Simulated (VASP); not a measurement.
# AlFe (CsCl type) in VASP: a series of runs

AlFe (CsCl type) is run at these levels: PBE, HSE06; tasks: single point.

All numbers are computed with VASP 6.6.1; they aren't measurements. Logs are shortened: lines on timing, memory, paths and dates and some standing lists are left out, and cuts for length are marked.

### Step 1. The cell of the first run

Symmetry: P4mm, No. 99, tetragonal system. The conventional cell has a = 2.870 Å, b = 2.870 Å, c = 2.870 Å, α = 90.00°, β = 90.00°, γ = 90.00°. Fe (site symmetry 4mm) has 8 Al at 2.47 to 2.50 Å and 6 Fe at 2.87 Å within 3.3 Å. Within 3.3 Å of Al (site symmetry 4mm) lie 8 Fe at 2.47 to 2.50 Å and 6 Al at 2.87 Å.

### Step 2. Single point, PBE

INCAR reads:

```
SYSTEM = AlFe
PREC = Accurate ; ENCUT = 520
EDIFF = 1E-7 ; ISMEAR = -1
SIGMA = 0.1 ; LREAL = .False.
LASPH = .True. ; NELM = 60
ALGO = Normal ; ISIF = 2
LWAVE = .False. ; LCHARG = .False.
GGA = PE ; NBANDS = 12
```

KPOINTS reads:

```
Automatic mesh
0
Gamma
  8 8 8
  0 0 0
```

POSCAR reads:

```
AlFe
1.0
    2.8700000000      0.0000000000      0.0000000000
    0.0000000000      2.8700000000      0.0000000000
    0.0000000000      0.0000000000      2.8700000000
Fe Al
1 1
Direct
    0.0069686411      0.0000000000      0.0000000000
    0.5000000000      0.5000000000      0.5000000000
```

Potentials or basis: VASP PAW PBE potentials, release 64 (Fe, Al).

On the command line:

```bash
cat potpaw_PBE.64/Fe/POTCAR potpaw_PBE.64/Al/POTCAR > POTCAR
mpirun -np 1 vasp_std > vasp.out
```

OUTCAR:

```text
SYSTEM = AlFe
   PREC = Accurate
   ENCUT = 520
   EDIFF = 1E-7
   ISMEAR = -1
   LREAL = .False.
   LASPH = .True.
   NELM = 60
   ISIF = 2
   GGA = PE

 ion  position               nearest neighbor table
   1  0.007  0.000  0.000-   2 2.47   2 2.47   2 2.47   2 2.47   2 2.50   2 2.50   2 2.50   2 2.50

   2  0.500  0.500  0.500-   1 2.47   1 2.47   1 2.47   1 2.47   1 2.50   1 2.50   1 2.50   1 2.50

  LATTYP: Found a simple cubic cell.
 ALAT       =     2.8700000000

  Lattice vectors:

 A1 = (   2.8700000000,   0.0000000000,   0.0000000000)
 A2 = (   0.0000000000,   2.8700000000,   0.0000000000)
 A3 = (   0.0000000000,   0.0000000000,   2.8700000000)

Analysis of symmetry for initial positions (statically):
=====================================================================
 Subroutine PRICEL returns:
 Original cell was already a primitive cell.

 Routine SETGRP: Setting up the symmetry group for a
 simple cubic supercell.

 Subroutine GETGRP returns: Found  8 space group operations
 (whereof  8 operations were pure point group operations)
 out of a pool of 48 trial point group operations.

The static configuration has the point symmetry C_4v.

Analysis of symmetry for dynamics (positions and initial velocities):
=====================================================================
 Subroutine PRICEL returns:
 Original cell was already a primitive cell.

 Routine SETGRP: Setting up the symmetry group for a
 simple cubic supercell.

 Subroutine GETGRP returns: Found  8 space group operations
 (whereof  8 operations were pure point group operations)
 out of a pool of 48 trial point group operations.

The dynamic configuration has the point symmetry C_4v.

 Subroutine INISYM returns: Found  8 space group operations
 (whereof  8 operations are pure point group operations),
 and found     1 'primitive' translations

----------------------------------------------------------------------------------------

                                     Primitive cell

  volume of cell :      23.6399

  direct lattice vectors                    reciprocal lattice vectors
     2.870000000  0.000000000  0.000000000     0.348432056  0.000000000  0.000000000
     0.000000000  2.870000000  0.000000000     0.000000000  0.348432056  0.000000000
     0.000000000  0.000000000  2.870000000     0.000000000  0.000000000  0.348432056

  length of vectors
[... 90 lines left out ...]
   POTIM  = 0.5000    time-step for ionic-motion
   TEBEG  =    0.0;   TEEND  =   0.0 temperature during run
   PSTRESS=    0.0 pullay stress
   NELECT =      11.0000    total number of electrons
   NUPDOWN=      -1.0000    fix difference up-down
   EMIN   =  10.00;   EMAX   =-10.00  energy-range for DOS
   EFERMI =   0.00;   METHOD = LEGACY
   ISMEAR =    -1;   SIGMA  =   0.10  broadening in eV -4-tet -1-fermi 0-gaus
   EFERMI_NEDOS =   21; number of points for ismear=-14 and -15
   IALGO  =     38    algorithm
   IMIX   =      4    mixing-type and parameters
     AMIX     =   0.40;   BMIX     =  1.00
     AMIX_MAG =   1.60;   BMIX_MAG =  1.00
  volume/ion in A,a.u.               =      11.82        79.76
  Fermi-wavevector in a.u.,A,eV,Ry     =   1.268597  2.397302 21.896393  1.609339
  Thomas-Fermi vector in A             =   2.401684
   LORBIT       =      0    0 simple, 1 ext, 2 COOP (PROOUT), +10 PAW based schemes
   GGA     = PE    functional components
   LHFCALC =     F    Hartree Fock is set to
   AEXX    =    0.0000 exact exchange contribution
   IVDW    =     0    specifies the selected vdW correction
   LEPSILON=     F    determine dielectric tensor
   LRPA    =     F    only Hartree local field effects (RPA)
 non-spin polarized calculation
  energy-cutoff  :      520.00
  volume of cell :       23.64
 maximum number of plane-waves:       651
 NGX is ok and might be reduce to    24
   NGX = 11   NGY = 11   NGZ = 11

 number of electron      10.9999998 magnetization

 Free energy of the ion-electron system (eV)
  ---------------------------------------------------
  ext. energy  EPLUGINS =         0.00000000
  ---------------------------------------------------
  free energy    TOTEN  =       -12.64761674 eV

  energy without entropy =      -12.54407422  energy(sigma->0) =      -12.59584548

 E-fermi :   7.9540     XC(G=0): -12.1684

 val. band max:        7.9230892445   @ k =   0.0000   0.1250   0.0000
 cond. band min:       7.9742436386   @ k =   0.3750   0.3750   0.3750
 fundamental gap:      0.0511543941
 Fermi energy:         7.9540366058

 k-point     1 :       0.0000    0.0000    0.0000
  band No.  band energies     occupation
      1      -2.3683      2.00000
      2       5.7303      2.00000
      3       5.7306      2.00000
      4       8.0996      0.37825
      5       8.0999      0.37745
      6       8.0999      0.37742
      7      14.4654      0.00000
      8      14.4654      0.00000
      9      14.4655      0.00000
     10      17.4410      0.00000
     11      17.4412      0.00000
     12      23.8404      0.00000
[... 331 lines left out ...]
 k-point    24 :       0.0000    0.3750    0.2500
  band No.  band energies     occupation
      1       1.1442      2.00000
      2       4.5005      2.00000
      3       6.1800      2.00000
      4       6.8949      1.99995
      5       7.3350      1.99591
      6       7.7313      1.80542
      7       9.5183      0.00000
      8      12.9031      0.00000
      9      16.1415      0.00000
     10      18.9052      0.00000
     11      20.7380      0.00000
     12      22.8591      0.00000

 [... further k-points ...]

------------------------ aborting loop because EDIFF is reached ----------------------------------------

  FORCE on cell =-STRESS in cart. coord.  units (eV):
  Direction    XX          YY          ZZ          XY          YZ          ZX
  --------------------------------------------------------------------------------------
  -------------------------------------------------------------------------------------
  Total        0.0563661      0.0612181      0.0612181      0.0000000      0.0000000      0.0000000
  in kB        3.8201714      4.1490098      4.1490098      0.0000000      0.0000000      0.0000000
  external PRESSURE =       4.0393970 kB  Pullay stress =       0.0000000 kB

 VOLUME and BASIS-vectors are now :
 -----------------------------------------------------------------------------
  energy-cutoff  :      520.00
  volume of cell :       23.64
      direct lattice vectors                 reciprocal lattice vectors
     2.870000000  0.000000000  0.000000000     0.348432056  0.000000000  0.000000000
     0.000000000  2.870000000  0.000000000     0.000000000  0.348432056  0.000000000
     0.000000000  0.000000000  2.870000000     0.000000000  0.000000000  0.348432056

 POSITION                                       TOTAL-FORCE (eV/Angst)
 -----------------------------------------------------------------------------------
      0.02000      0.00000      0.00000        -0.162458     -0.000000      0.000000
      1.43500      1.43500      1.43500         0.162458      0.000000     -0.000000
 -----------------------------------------------------------------------------------
    total drift:                                0.000061      0.000000      0.000002

  FREE ENERGIE OF THE ION-ELECTRON SYSTEM (eV)
  ---------------------------------------------------
  free  energy   TOTEN  =       -12.6476167421 eV

  energy  without entropy=      -12.5440742171  energy(sigma->0) =      -12.59584548
```

Run time: 29 s. Hardware: 1 thread of AMD EPYC 7R43 (Zen 3), shared host; peak memory 0.12 GiB.

What came out:

* Free energy: -12.6476 eV
* Pressure: 0.4 GPa
* Largest force: 0.162 eV/Å
* Band gap on the k mesh: zero (an odd number of electrons rules out a gap without spin polarisation)

Forces on the atoms (eV/Å):
```
Fe  -0.162  0.000  0.000
Al   0.162  0.000  0.000
```

Levels at points of the mesh, in eV from the Fermi level:
```tsv
k point	band 4	band 5	band 6	band 7	band 8	band 9
(0.00, 0.00, 0.00)	0.15	0.15	0.15	6.51	6.51	6.51
(0.50, 0.00, 0.00)	-0.86	-0.86	0.27	1.27	8.79	11.24
(0.00, 0.50, 0.00)	-0.86	-0.86	0.27	1.27	8.79	11.24
(0.50, 0.50, 0.00)	-2.01	-0.61	-0.61	0.84	3.55	4.44
(0.00, 0.50, 0.50)	-2.01	-0.61	-0.61	0.84	3.54	4.44
(0.50, 0.50, 0.50)	0.88	0.88	3.12	3.12	3.12	4.39
```

Caveat: the run has no spin polarisation.

### Step 3. Single point, HSE06

This run uses another cell than the first one, of 10.87 Å³/atom.

POSCAR reads:

```
AlFe
1.0
    2.7913299312      0.0000000000      0.0000000000
    0.0000000000      2.7913299312      0.0000000000
    0.0000000000      0.0000000000      2.7913299312
Fe Al
1 1
Direct
    0.0000000000      0.0000000000      0.0000000000
    0.5000000000      0.5000000000      0.5000000000
```

INCAR.step1 reads:

```
SYSTEM = AlFe
PREC = Accurate
ENCUT = 520
EDIFF = 1E-5
ISMEAR = -1
SIGMA = 0.1
LREAL = .False.
LASPH = .True.
NELM = 100
ALGO = Normal
ISIF = 2
LWAVE = .True.
GGA = PE
NBANDS = 12
```

INCAR.step2 reads:

```
SYSTEM = AlFe
PREC = Accurate
ENCUT = 520
EDIFF = 1E-6
ISMEAR = -1
SIGMA = 0.1
LREAL = .False.
LASPH = .True.
NELM = 100
ALGO = Normal
ISIF = 2
LWAVE = .False.
LCHARG = .True.
GGA = PE
LHFCALC = .True.
HFSCREEN = 0.2079
PRECFOCK = Normal
LELF = .True.
LVHAR = .True.
ISTART = 1
NBANDS = 12
```

KPOINTS reads:

```
Automatic mesh
0
Gamma
  4 4 4
  0 0 0
```

Potentials or basis: VASP PAW PBE potentials, release 64 (Fe, Al).

On the command line:

```bash
cat potpaw_PBE.64/Fe/POTCAR potpaw_PBE.64/Al/POTCAR > POTCAR
cp INCAR.step1 INCAR
mpirun -np 1 vasp_std > vasp.out
cp INCAR.step2 INCAR
mpirun -np 1 vasp_std > vasp.out
```

Wall time 2.6 min (1 thread of AMD EPYC 7R43 (Zen 3), shared host); peak memory 0.2 GiB.

It converged, with:

- Free energy: -15.1323 eV
- Pressure: 6.2 GPa
- Band gap on the k mesh: zero (an odd number of electrons rules out a gap without spin polarisation)

Levels at points of the mesh, in eV from the Fermi level:
| k point | band 4 | band 5 | band 6 | band 7 | band 8 | band 9 |
| --- | --- | --- | --- | --- | --- | --- |
| (0.00, 0.00, 0.00) | -0.15 | -0.15 | -0.15 | 8.23 | 8.23 | 8.23 |
| (0.50, 0.00, 0.00) | -1.42 | -1.42 | 0.08 | 2.88 | 10.19 | 13.36 |
| (0.50, 0.50, 0.00) | -2.04 | -1.09 | -1.09 | 2.28 | 5.48 | 6.07 |
| (0.50, 0.50, 0.50) | 2.26 | 2.26 | 4.15 | 4.15 | 4.15 | 6.31 |

Caveat: the k points lie up to 0.56 Å⁻¹ apart, too coarse for converged energies and pressures of a metal; the PAW data sets were made with another functional, which shifts forces and pressure a little; the run has no spin polarisation. Spin polarisation is off, so any magnetic state and its effect on volume and gap are missing.

The gap in the log of VASP goes by the Fermi energy; the results here count the filled bands.